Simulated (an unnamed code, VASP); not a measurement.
## One calculation of InAs, two programs

```xyz
4
Lattice="4.3354 0.0000 0.0000 -2.1677 3.7545 0.0000 0.0000 0.0000 18.8391" Properties=species:S:1:pos:R:3 pbc="T T T"
In    0.0000    2.5030    5.1695
In    0.0000    2.5030   11.0791
As    2.1677    1.2515    4.5000
As    2.1677    1.2515   10.4095
```

Alike in both runs: task single point; functional PBE; dispersion D3(BJ); k mesh 6 × 6 × 1; occupations gaussian, width 0.05 eV; no spin polarisation.

|  | VASP | unnamed code |
| --- | --- | --- |
| version | VASP 6.6.1 | unnamed code |
| potentials or method | VASP PAW PBE potentials, release 64 (In_d, As), cutoff 400 eV | scalar-relativistic, plane waves, PAW |
| valence electrons in the cell | 36 | 56 |

|  | VASP | unnamed code | unnamed code less VASP |
| --- | --- | --- | --- |
| gap on the k mesh at the Fermi level (eV) | 0.10 | 0.10 | +0.001 |
| least direct gap on the mesh (eV) | 0.10 | 0.10 | +0.001 |
| rms of the force components (eV/Å) | 0.023 | 0.022 | -0.0011 |

VASP's potentials hold 36 valence electrons a cell and the unnamed code's 56, so a difference there can come from the potentials and not from the codes.

Time and hardware:

|  | VASP | unnamed code |
| --- | --- | --- |
| wall time | not given | 7.1 s |
| run on | 1 core | 1 thread |
| processor | Intel Xeon Platinum 8488C (Sapphire Rapids) | Intel Xeon Platinum 8488C (Sapphire Rapids) |
| launch command | `mpirun -np 1 vasp_std > vasp.out` | `dft run input.yaml --threads 1 --pin off --max-ram 3072MiB --backend cpu --events-out ev --progress --plain --runs-dir out` |

Each time is that of a single run on a host shared with other jobs, which can slow it. A time includes anything else that the run computed. The unnamed code was a development build.
